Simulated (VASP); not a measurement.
A run of VASP 6.6.1 is set up as follows.

The input INCAR:

```
  ALGO = Normal
  EDIFF = 1E-6
  ENCUT = 1000
  GGA = PE
  GGA_COMPAT = False
  ISIF = 2
  ISMEAR = 0
  LASPH = True
  LCHARG = False
  LNONCOLLINEAR = True
  LORBIT = 11
  LORBMOM = True
  LREAL = False
  LSORBIT = True
  LWAVE = False
  MAGMOM = 0 0 0 0 0 0 0 0 0
  NBANDS = 35
  NELM = 200
  NELMDL = -8
  PREC = Accurate
  SIGMA = 0.01
```

KPOINTS

```
k-points
0
Gamma
  1 1 1
```

POSCAR

```
HgH2
1.0
    9.0000000000      0.0000000000      0.0000000000
    0.0000000000      9.0000000000      0.0000000000
    0.0000000000      0.0000000000     12.3100000000
Hg H
1 2
Direct
    0.5000000000      0.5000000000      0.5000991100
    0.5000000000      0.5000000000      0.6346417500
    0.5000000000      0.5000000000      0.3655564600
```

Potentials or basis: VASP PAW PBE potentials, release 64 (Hg_sv_GW, H_h).

Run with:

```bash
$ cat potpaw_PBE.64/Hg_sv_GW/POTCAR potpaw_PBE.64/H_h/POTCAR > POTCAR
$ mpirun -np 1 vasp_ncl > vasp.out
```

Question: Estimate the largest force.

Answer: 0.069 eV/Å.

Question: Estimate the net moment.

Answer: 0.00 μB per cell.

Forces on the atoms (eV/Å):
```
Hg   0.000  0.000  0.000
H    0.000  0.000 -0.069
H    0.000  0.000  0.069
```

Time and hardware: the PBE single point with spin-orbit coupling behind this (3 atoms in its input) needed 18 min on one MPI rank of Intel Xeon Platinum 8488C (Sapphire Rapids). The host was shared with other jobs.
